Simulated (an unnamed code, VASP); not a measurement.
# Two plane-wave programs on WS

```
W S
1.0
     0.00000    2.95947    2.95947
     2.95947    0.00000    2.95947
     2.95947    2.95947    0.00000
W S
1 1
Cartesian
  0.0000 0.0000 0.0000
  1.4797 1.4797 1.4797
```

Alike in both runs: functional r2SCAN; k mesh 14 × 14 × 14; occupations gaussian, width 0.1 eV; collinear spin; Hubbard terms W d U = 6.2 eV.

The unnamed code relaxed the structure, and its values are those at the end. VASP's run is a single point on that final structure, the one shown.

|  | VASP | unnamed code |
| --- | --- | --- |
| version | VASP 6.6.1 | unnamed code |
| potentials or method | VASP PAW PBE potentials, release 64 (W_sv, S) | scalar-relativistic, plane waves, PAW |
| plane-wave cutoff (eV) | 520 | 500 |
| valence electrons in the cell | 20 | 20 |

The unnamed code gave:

| Property | Result |
| --- | --- |
| gap on the k mesh at the Fermi level (eV) | none |
| pressure (GPa) | 0.0 |
| net moment per atom (μB) | 2.00 |
| size of the moment on the site where the two differ most (μB) | 2.76 |

**Question.** Estimate VASP's values.

**Answer.** gap on the k mesh at the Fermi level (eV): none; pressure (GPa): -1.7; net moment per atom (μB): 2.00; size of the moment on the site where the two differ most (μB): 3.25.

VASP's potentials were made for PBE, not for r2SCAN. Site moments also hang on the region over which each program counts them. The programs project onto different local orbitals, so the same U acts differently, and such runs can settle in different states. A gap of «none» marks a metal or a gap that the smearing closes. The unnamed code's warnings: filled band counts differ across k points.

Neither program's run includes spin-orbit coupling.

Time and hardware:

- unnamed code: 5.3 min of wall time on 1 thread of an Intel Xeon Platinum 8375C (Ice Lake), started by `dft run input.yaml --threads 1 --pin off --max-ram 2560MiB --backend cpu --events-out ev --progress --plain --runs-dir out`.

Each time is that of a single run on a shared host, so it is rough. The unnamed code's time covers its whole relaxation, of 6 steps. The unnamed code was a development build.
